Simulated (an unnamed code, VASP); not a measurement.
Te in VASP and in the unnamed code

```
Te
1.0
     4.80987    0.00000    0.00000
    -2.40494    4.16547    0.00000
     0.00000    0.00000    5.97432
Te
3
Cartesian
  1.2110 0.0000 1.9914
  -0.6055 1.0487 3.9829
  1.7994 3.1167 0.0000
```

Alike in both runs: task single point; functional revPBE; k mesh 7 × 7 × 5; occupations fermi-dirac, width 0.05 eV; no spin polarisation.

```csv
,VASP,unnamed code
version,VASP 6.6.1,unnamed code
potentials or method,"VASP PAW PBE potentials, release 64 (Te)","plane waves (420 eV) with PAW, scalar-relativistic"
plane-wave cutoff (eV),520,420
valence electrons in the cell,18,48
```

```csv
,VASP,unnamed code,unnamed code less VASP
pressure (GPa),-1.3,-1.3,+0.01
"traceless stress, the component that is largest in VASP (GPa)",-0.39,-0.38,+0.006
```

VASP's potentials were made for PBE, not for revPBE. The functional is the same, so the differences come from potentials, cutoffs and numerics. VASP's potentials hold 18 valence electrons a cell and the unnamed code's 48, so a difference there can come from the potentials and not from the codes.

Spin-orbit coupling is off throughout.
